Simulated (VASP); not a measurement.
# Ta2Al5 (I4/mmm) in VASP: notebook

Ta2Al5 is run at these levels: PBE; tasks: single point.

Everything below comes from runs of VASP 6.6.1. Logs are shortened: lines on timing, memory, paths and dates and some standing lists are left out, and cuts for length are marked.

**1. The cell of the first run**

Symmetry: I4/mmm, No. 139, tetragonal system. The conventional cell has a = 5.879 Å, b = 5.879 Å, c = 9.416 Å, α = 90.00°, β = 90.00°, γ = 90.00°. Ta (site symmetry -4m2) has 4 Al at 2.65 Å within 3.5 Å. Al (site symmetry 4/mmm) has 8 Al at 3.18 Å and 8 Ta at 3.77 Å within 4.2 Å. Al (site symmetry m2m) has 5 Al at 2.42 to 3.18 Å and 2 Ta at 2.65 Å within 3.2 Å.

The cell was generated, and may not be a known phase.

**2. Single point, PBE**

Input file INCAR:

```
SYSTEM = Ta2Al5
  PREC = Accurate
  ENCUT = 500
  EDIFF = 1E-6
  ISMEAR = 0
  SIGMA = 0.2
  LREAL = .FALSE.
  LASPH = .TRUE.
  NELM = 120
  ALGO = Normal
  ISIF = 2
  LWAVE = .FALSE.
  LCHARG = .FALSE.
  GGA = PE
  NBANDS = 28
  GGA_COMPAT = .FALSE.
```

Input file KPOINTS:

```
regular mesh
0
G
  4 4 4
  0 0 0
```

Input file POSCAR:

```
Ta2Al5
1.0
   -2.9392748574      2.9392748574      4.7079550654
    2.9392748574     -2.9392748574      4.7079550654
    2.9392748574      2.9392748574     -4.7079550654
Ta Al
2 5
Direct
    0.7500000000      0.2500000000      0.5000000000
    0.2500000000      0.7500000000      0.5000000000
    0.5000000000      0.5000000000      0.0000000000
    0.0000000000      0.7058069406      0.7058069406
    0.0000000000      0.2941930594      0.2941930594
    0.2941930594      0.0000000000      0.2941930594
    0.7058069406      0.0000000000      0.7058069406
```

Potentials or basis: VASP PAW PBE potentials, release 64 (Ta_pv, Al).

On the command line:

```sh
$ cat potpaw_PBE.64/Ta_pv/POTCAR potpaw_PBE.64/Al/POTCAR > POTCAR
$ mpirun -np 1 vasp_std > vasp.out
```

OUTCAR:

```text
SYSTEM = Ta2Al5
   PREC = Accurate
   ENCUT = 500
   EDIFF = 1E-6
   ISMEAR = 0
   LREAL = .FALSE.
   LASPH = .TRUE.
   NELM = 120
   ISIF = 2
   GGA = PE

 ion  position               nearest neighbor table
   1  0.750  0.250  0.500-   4 2.65   5 2.65   6 2.65   7 2.65
   2  0.250  0.750  0.500-   4 2.65   5 2.65   6 2.65   7 2.65
   3  0.500  0.500  0.000-   4 3.18   7 3.18   6 3.18   5 3.18   7 3.18   5 3.18   4 3.18   6 3.18

   4  0.000  0.706  0.706-   5 2.42   6 2.45   7 2.45   1 2.65   2 2.65   3 3.18   3 3.18
   5  0.000  0.294  0.294-   4 2.42   6 2.45   7 2.45   2 2.65   1 2.65   3 3.18   3 3.18
   6  0.294  0.000  0.294-   7 2.42   5 2.45   4 2.45   2 2.65   1 2.65   3 3.18   3 3.18
   7  0.706  0.000  0.706-   6 2.42   4 2.45   5 2.45   1 2.65   2 2.65   3 3.18   3 3.18

  LATTYP: Found a body centered tetragonal cell.
 ALAT       =     5.8785497148
 C/A-ratio  =     1.6017403250

  Lattice vectors:

 A1 = (  -2.9392748574,   2.9392748574,   4.7079550654)
 A2 = (   2.9392748574,  -2.9392748574,   4.7079550654)
 A3 = (   2.9392748574,   2.9392748574,  -4.7079550654)

Analysis of symmetry for initial positions (statically):
=====================================================================
 Subroutine PRICEL returns:
 Original cell was already a primitive cell.

 Routine SETGRP: Setting up the symmetry group for a
 body centered tetragonal supercell.

 Subroutine GETGRP returns: Found 16 space group operations
 (whereof 16 operations were pure point group operations)
 out of a pool of 16 trial point group operations.

The static configuration has the point symmetry D_4h.

Analysis of symmetry for dynamics (positions and initial velocities):
=====================================================================
 Subroutine PRICEL returns:
 Original cell was already a primitive cell.

 Routine SETGRP: Setting up the symmetry group for a
 body centered tetragonal supercell.

 Subroutine GETGRP returns: Found 16 space group operations
 (whereof 16 operations were pure point group operations)
 out of a pool of 16 trial point group operations.

The dynamic configuration has the point symmetry D_4h.

 Subroutine INISYM returns: Found 16 space group operations
 (whereof 16 operations are pure point group operations),
 and found     1 'primitive' translations

----------------------------------------------------------------------------------------

                                     Primitive cell

  volume of cell :     162.6944

  direct lattice vectors                    reciprocal lattice vectors
    -2.939274857  2.939274857  4.707955065     0.000000000  0.170109984  0.106203223
     2.939274857 -2.939274857  4.707955065     0.170109984  0.000000000  0.106203223
     2.939274857  2.939274857 -4.707955065     0.170109984  0.170109984  0.000000000

  length of vectors
     6.280407174  6.280407174  6.280407174     0.200540598  0.200540598  0.240571847

  position of ions in fractional coordinates (direct lattice)
     0.750000000  0.250000000  0.500000000
     0.250000000  0.750000000  0.500000000
     0.500000000  0.500000000  0.000000000
     0.000000000  0.705806941  0.705806941
     0.000000000  0.294193059  0.294193059
     0.294193059  0.000000000  0.294193059
     0.705806941  0.000000000  0.705806941

  ion indices of the primitive-cell ions
   primitive index   ion index
                 1           1
                 2           2
                 3           3
                 4           4
                 5           5
                 6           6
                 7           7

----------------------------------------------------------------------------------------

 KPOINTS: regular mesh

Automatic generation of k-mesh.
 Grid dimensions read from file:
 generate k-points for:    4    4    4

 Generating k-lattice:

  Cartesian coordinates                     Fractional coordinates (reciprocal lattice)
     0.000000000  0.042527496  0.026550806     0.250000000  0.000000000  0.000000000
     0.042527496  0.000000000  0.026550806     0.000000000  0.250000000  0.000000000
     0.042527496  0.042527496  0.000000000     0.000000000  0.000000000  0.250000000

  Length of vectors
     0.050135149  0.050135149  0.060142962

  Shift w.r.t. Gamma in fractional coordinates (k-lattice)
     0.000000000  0.000000000  0.000000000

 Subroutine IBZKPT returns following result:
 ===========================================

 Found     13 irreducible k-points:

 Following reciprocal coordinates:
            Coordinates               Weight
  0.000000  0.000000  0.000000      1.000000
  0.250000  0.000000  0.000000      8.000000
  0.500000  0.000000  0.000000      4.000000
  0.250000  0.250000  0.000000      8.000000
  0.500000  0.250000  0.000000     16.000000
 -0.250000  0.250000  0.000000      4.000000
  0.500000  0.500000  0.000000      2.000000
  0.250000  0.250000  0.250000      2.000000
 -0.250000  0.250000  0.250000      4.000000
  0.500000  0.500000  0.250000      4.000000
 -0.250000  0.500000  0.250000      8.000000
 -0.250000 -0.250000  0.250000      2.000000
  0.500000  0.500000  0.500000      1.000000
   k-points           NKPTS =     13   k-points in BZ     NKDIM =     13   number of bands    NBANDS=     28
   number of dos      NEDOS =    301   number of ions     NIONS =      7
   total plane-waves  NPLWV = 110592
   dimension x,y,z NGX =    48 NGY =   48 NGZ =   48
   dimension x,y,z NGXF=    96 NGYF=   96 NGZF=   96
   ions per type =               2   5
   NGX,Y,Z   is equivalent  to a cutoff of  12.71, 12.71, 12.71 a.u.
   NGXF,Y,Z  is equivalent  to a cutoff of  25.41, 25.41, 25.41 a.u.
 SYSTEM =  Ta2Al5
   PREC   = accura    normal or accurate (medium, high low for compatibility)
   ISTART =      0    job   : 0-new  1-cont  2-samecut
   ICHARG =      2    charge: 1-file 2-atom 10-const
   ISPIN  =      1    spin polarized calculation?
   LNONCOLLINEAR =      F non collinear calculations
   LSORBIT =      F    spin-orbit coupling
   LASPH  =      T    aspherical Exc in radial PAW
   ENCUT  =  500.0 eV  36.75 Ry    6.06 a.u.  11.45 11.45 11.45*2*pi/ulx,y,z
   NELM   =    120;   NELMIN=  2; NELMDL= -5     # of ELM steps
   EDIFF  = 0.1E-05   stopping-criterion for ELM
   LREAL  =      F    real-space projection
   EDIFFG = 0.1E-04   stopping-criterion for IOM
   NSW    =      0    number of steps for IOM
   IBRION =     -1    ionic relax: 0-MD 1-quasi-New 2-CG
   NFREE  =      0    steps in history (QN), initial steepest desc. (CG)
   ISIF   =      2    stress and relaxation
   ISYM   =      2    0-nonsym 1-usesym 2-fastsym
   POTIM  = 0.5000    time-step for ionic-motion
   TEBEG  =    0.0;   TEEND  =   0.0 temperature during run
   PSTRESS=    0.0 pullay stress
   NELECT =      37.0000    total number of electrons
   NUPDOWN=      -1.0000    fix difference up-down
   EMIN   =  10.00;   EMAX   =-10.00  energy-range for DOS
   EFERMI =   0.00;   METHOD = LEGACY
   ISMEAR =     0;   SIGMA  =   0.20  broadening in eV -4-tet -1-fermi 0-gaus
   EFERMI_NEDOS =   21; number of points for ismear=-14 and -15
   IALGO  =     38    algorithm
   IMIX   =      4    mixing-type and parameters
     AMIX     =   0.40;   BMIX     =  1.00
     AMIX_MAG =   1.60;   BMIX_MAG =  1.00
  volume/ion in A,a.u.               =      23.24       156.85
  Fermi-wavevector in a.u.,A,eV,Ry     =   0.999274  1.888354 13.586072  0.998548
  Thomas-Fermi vector in A             =   2.131553
   LORBIT       =      0    0 simple, 1 ext, 2 COOP (PROOUT), +10 PAW based schemes
   GGA     = PE    functional components
   LHFCALC =     F    Hartree Fock is set to
   AEXX    =    0.0000 exact exchange contribution
   IVDW    =     0    specifies the selected vdW correction
   LEPSILON=     F    determine dielectric tensor
   LRPA    =     F    only Hartree local field effects (RPA)
 non-spin polarized calculation
 Gauss-broadening in eV      SIGMA  =   0.20
  energy-cutoff  :      500.00
  volume of cell :      162.69
 maximum number of plane-waves:      4152
 NGX is ok and might be reduce to    48
   NGX = 23   NGY = 23   NGZ = 23

 number of electron      36.9999998 magnetization

 Free energy of the ion-electron system (eV)
  ---------------------------------------------------
  ext. energy  EPLUGINS =         0.00000000
  ---------------------------------------------------
  free energy    TOTEN  =       -33.28606902 eV

  energy without entropy =      -33.13510601  energy(sigma->0) =      -33.21058751

 E-fermi :   4.1125     XC(G=0):  -9.4744

 val. band max:        4.0911858880   @ k =   0.5000   0.5000   0.5000
 cond. band min:       4.1193339689   @ k =   0.2500   0.0000   0.0000
 fundamental gap:      0.0281480809
 Fermi energy:         4.1124728374

 k-point     1 :       0.0000    0.0000    0.0000
  band No.  band energies     occupation
      1     -30.8452      2.00000
      2     -30.8452      2.00000
      3     -30.8352      2.00000
      4     -30.8352      2.00000
      5     -30.4491      2.00000
      6     -30.4463      2.00000
[... 20 lines left out ...]
     27       6.1364      0.00000
     28       6.1398      0.00000

 k-point     2 :       0.2500    0.0000    0.0000
  band No.  band energies     occupation
      1     -30.8438      2.00000
      2     -30.8438      2.00000
      3     -30.8367      2.00000
      4     -30.8366      2.00000
      5     -30.4487      2.00000
      6     -30.4468      2.00000
[... 20 lines left out ...]
     27       6.7904      0.00000
     28       6.9578      0.00000

 k-point     3 :       0.5000    0.0000    0.0000
  band No.  band energies     occupation
      1     -30.8404      2.00000
      2     -30.8403      2.00000
      3     -30.8401      2.00000
      4     -30.8401      2.00000
      5     -30.4478      2.00000
      6     -30.4478      2.00000
[... 275 lines left out ...]
      3     -30.8349      2.00000
      4     -30.8349      2.00000
      5     -30.4489      2.00000
      6     -30.4466      2.00000
[... 20 lines left out ...]
     27       5.9690      0.00000
     28       7.5022      0.00000

 k-point    13 :       0.5000    0.5000    0.5000
  band No.  band energies     occupation
      1     -30.8457      2.00000
      2     -30.8457      2.00000
      3     -30.8347      2.00000
      4     -30.8347      2.00000
      5     -30.4514      2.00000
      6     -30.4442      2.00000
[... 20 lines left out ...]
     27       7.4879      0.00000
     28       7.4879      0.00000

------------------------ aborting loop because EDIFF is reached ----------------------------------------

  FORCE on cell =-STRESS in cart. coord.  units (eV):
  Direction    XX          YY          ZZ          XY          YZ          ZX
  --------------------------------------------------------------------------------------
  -------------------------------------------------------------------------------------
  Total       -0.2733348     -0.2733348     -0.0868250      0.0000000     -0.0000000      0.0000000
  in kB       -2.6917386     -2.6917386     -0.8550325      0.0000000     -0.0000000      0.0000000
  external PRESSURE =      -2.0795032 kB  Pullay stress =       0.0000000 kB

 VOLUME and BASIS-vectors are now :
 -----------------------------------------------------------------------------
  energy-cutoff  :      500.00
  volume of cell :      162.69
      direct lattice vectors                 reciprocal lattice vectors
    -2.939274857  2.939274857  4.707955065     0.000000000  0.170109984  0.106203223
     2.939274857 -2.939274857  4.707955065     0.170109984  0.000000000  0.106203223
     2.939274857  2.939274857 -4.707955065     0.170109984  0.170109984  0.000000000

 POSITION                                       TOTAL-FORCE (eV/Angst)
 -----------------------------------------------------------------------------------
      0.00000      2.93927      2.35398         0.000000     -0.000000     -0.000000
      2.93927      0.00000      2.35398        -0.000000      0.000000      0.000000
      0.00000      0.00000      4.70796         0.000000      0.000000     -0.000000
      4.14912      0.00000      0.00000        -0.063702     -0.000000     -0.000000
      1.72943      0.00000      0.00000         0.063702      0.000000      0.000000
      0.00000      1.72943      0.00000         0.000000      0.063702      0.000000
      0.00000      4.14912      0.00000        -0.000000     -0.063702     -0.000000
 -----------------------------------------------------------------------------------
    total drift:                               -0.000000      0.000000     -0.000000

  FREE ENERGIE OF THE ION-ELECTRON SYSTEM (eV)
  ---------------------------------------------------
  free  energy   TOTEN  =       -33.2860690193 eV

  energy  without entropy=      -33.1351060092  energy(sigma->0) =      -33.21058751
```

It took 64 s on 1 thread of Intel Xeon (Emerald Rapids), shared host; peak memory 0.33 GiB.

Results:

- Free energy: -33.2861 eV
- Pressure: -0.2 GPa
- Largest force: 0.064 eV/Å
- Band gap on the k mesh: zero (an odd number of electrons rules out a gap without spin polarisation)

Forces on the atoms (eV/Å):
```
Ta   0.000  0.000  0.000
Ta   0.000  0.000  0.000
Al   0.000  0.000  0.000
Al  -0.064  0.000  0.000
Al   0.064  0.000  0.000
Al   0.000  0.064  0.000
Al   0.000 -0.064  0.000
```

Levels at points of the mesh, in eV from the Fermi level:
```csv
k point,band 16,band 17,band 18,band 19,band 20,band 21,band 22,band 23
"(0.00, 0.00, 0.00)",-0.75,-0.51,-0.28,-0.28,0.25,0.25,0.81,0.81
"(0.50, 0.00, 0.00)",-0.70,-0.43,-0.14,-0.10,0.12,0.45,1.07,1.29
"(0.50, 0.50, 0.00)",-0.33,-0.17,0.06,0.20,0.37,0.95,1.16,1.25
"(0.50, 0.50, 0.50)",-1.05,-0.78,-0.59,-0.50,-0.02,0.96,1.06,1.73
```

Caveat: spin-orbit coupling is left out, which moves the levels of the heavy elements.

**3. Single point, PBE**

This run uses another cell than the first one, of 17.97 Å³/atom.

Input file INCAR:

```
SYSTEM = Ta2Al5
ALGO = Normal ; EDIFF = 1E-6
ENCUT = 500 ; GGA = PE
GGA_COMPAT = .False. ; ISIF = 2
ISMEAR = 0 ; LASPH = .True.
LCHARG = .False. ; LREAL = .False.
LWAVE = .False. ; NBANDS = 28
NELM = 120 ; PREC = Accurate
SIGMA = 0.1
```

Input file KPOINTS:

```
k-points
0
Gamma
  4 4 4
  0 0 0
```

Input file POSCAR:

```
Ta2Al5
1.0
   -3.4118889691      3.4118889691      2.7009810492
    3.4118889691     -3.4118889691      2.7009810492
    3.4118889691      3.4118889691     -2.7009810492
Ta Al
2 5
Direct
    0.2500000000      0.7500000000      0.5000000000
    0.7500000000      0.2500000000      0.5000000000
    0.7034188023      0.2965811977      0.0000000000
    0.2965811977      0.7034188023      0.0000000000
    0.7034188023      0.7034188023      0.4068376045
    0.2965811977      0.2965811977      0.5931623955
    0.0000000000      0.0000000000      0.0000000000
```

Potentials or basis: VASP PAW PBE potentials, release 64 (Ta_pv, Al).

On the command line:

```sh
$ cat potpaw_PBE.64/Ta_pv/POTCAR potpaw_PBE.64/Al/POTCAR > POTCAR
$ mpirun -np 1 vasp_std > vasp.out
```

OUTCAR:

```text
SYSTEM = Ta2Al5
   EDIFF = 1E-6
   ENCUT = 500
   GGA = PE
   ISIF = 2
   ISMEAR = 0
   LASPH = .True.
   LREAL = .False.
   NELM = 120
   PREC = Accurate

 ion  position               nearest neighbor table
   1  0.250  0.750  0.500-   2 2.70   2 2.70   5 2.80   6 2.80   4 2.80   3 2.80   3 2.80   4 2.80
                             5 2.80   6 2.80
   2  0.750  0.250  0.500-   1 2.70   1 2.70   5 2.80   6 2.80   3 2.80   4 2.80   4 2.80   3 2.80
                             5 2.80   6 2.80
   3  0.703  0.297  0.000-   5 2.78   6 2.78   1 2.80   2 2.80   2 2.80   1 2.80   4 2.85   4 2.85
                             7 2.86   7 3.34   7 3.34
   4  0.297  0.703  0.000-   5 2.78   6 2.78   2 2.80   1 2.80   1 2.80   2 2.80   3 2.85   3 2.85
[... 606 lines left out ...]
  Total        0.4727840      0.4727840      0.0326249      0.0000000      0.0000000      0.0000000
  in kB        6.0228493      6.0228493      0.4156125      0.0000000      0.0000000      0.0000000
  external PRESSURE =       4.1537704 kB  Pullay stress =       0.0000000 kB

 VOLUME and BASIS-vectors are now :
 -----------------------------------------------------------------------------
  energy-cutoff  :      500.00
  volume of cell :      125.77
      direct lattice vectors                 reciprocal lattice vectors
    -3.411888969  3.411888969  2.700981049     0.000000000  0.146546387  0.185117922
     3.411888969 -3.411888969  2.700981049     0.146546387  0.000000000  0.185117922
     3.411888969  3.411888969 -2.700981049     0.146546387  0.146546387  0.000000000

 POSITION                                       TOTAL-FORCE (eV/Angst)
 -----------------------------------------------------------------------------------
      3.41189     -0.00000      1.35049         0.000000      0.000000      0.000000
     -0.00000      3.41189      1.35049        -0.000000      0.000000      0.000000
     -1.38808      1.38808      2.70098         0.027219     -0.027219     -0.000000
      1.38808     -1.38808      2.70098        -0.027219      0.027219     -0.000000
      1.38808      1.38808      2.70098        -0.027219     -0.027219      0.000000
      2.02380      2.02380     -0.00000         0.027219      0.027219      0.000000
      0.00000      0.00000      0.00000         0.000000      0.000000      0.000000
 -----------------------------------------------------------------------------------
    total drift:                                0.000000      0.000000     -0.000000

  FREE ENERGIE OF THE ION-ELECTRON SYSTEM (eV)
  ---------------------------------------------------
  free  energy   TOTEN  =       -42.1024529963 eV

  energy  without entropy=      -42.0938701181  energy(sigma->0) =      -42.09816156
```

OSZICAR:

```text
N       E                     dE             d eps       ncg     rms          rms(c)
DAV:   1     0.184659429376E+03    0.18466E+03   -0.16786E+04   768   0.110E+03
DAV:   2    -0.356637426884E+02   -0.22032E+03   -0.21334E+03   896   0.265E+02
DAV:   3    -0.434744974999E+02   -0.78108E+01   -0.76864E+01   936   0.454E+01
DAV:   4    -0.436091297157E+02   -0.13463E+00   -0.13403E+00   916   0.615E+00
DAV:   5    -0.436116556247E+02   -0.25259E-02   -0.25247E-02   924   0.925E-01    0.193E+01
DAV:   6    -0.424276373100E+02    0.11840E+01   -0.21806E+00   872   0.803E+00    0.906E+00
DAV:   7    -0.421200731901E+02    0.30756E+00   -0.66393E-01   860   0.415E+00    0.205E+00
DAV:   8    -0.421057166530E+02    0.14357E-01   -0.87361E-02   884   0.147E+00    0.646E-01
DAV:   9    -0.421027496015E+02    0.29671E-02   -0.53019E-03   872   0.378E-01    0.305E-01
DAV:  10    -0.421024528093E+02    0.29679E-03   -0.82662E-04   924   0.148E-01    0.939E-02
DAV:  11    -0.421024534409E+02   -0.63162E-06   -0.65386E-05   904   0.377E-02    0.224E-02
DAV:  12    -0.421024529963E+02    0.44463E-06   -0.84963E-06   892   0.120E-02
   1 F= -.42102453E+02 E0= -.42098162E+02  d E =-.858288E-02
```

It took 41 s on 1 thread of Intel Xeon 8481C, shared host; peak memory 0.25 GiB.

What came out:

| Quantity | Value |
| --- | --- |
| Free energy | -42.1025 eV |
| Pressure | 0.4 GPa |
| Largest force | 0.038 eV/Å |
| Band gap on the k mesh | zero (an odd number of electrons rules out a gap without spin polarisation) |

Forces on the atoms (eV/Å):
```
Ta   0.000  0.000  0.000
Ta   0.000  0.000  0.000
Al   0.027 -0.027  0.000
Al  -0.027  0.027  0.000
Al  -0.027 -0.027  0.000
Al   0.027  0.027  0.000
Al   0.000  0.000  0.000
```

Stress tensor (GPa, compression positive):
```
0.60 0.00 0.00
0.00 0.60 0.00
0.00 0.00 0.04
```

Caveat: the k points lie up to 0.37 Å⁻¹ apart, too coarse for converged energies and pressures of a metal; spin-orbit coupling is left out, which moves the levels of the heavy elements.

The gap in the log of VASP goes by the Fermi energy; the results here count the filled bands.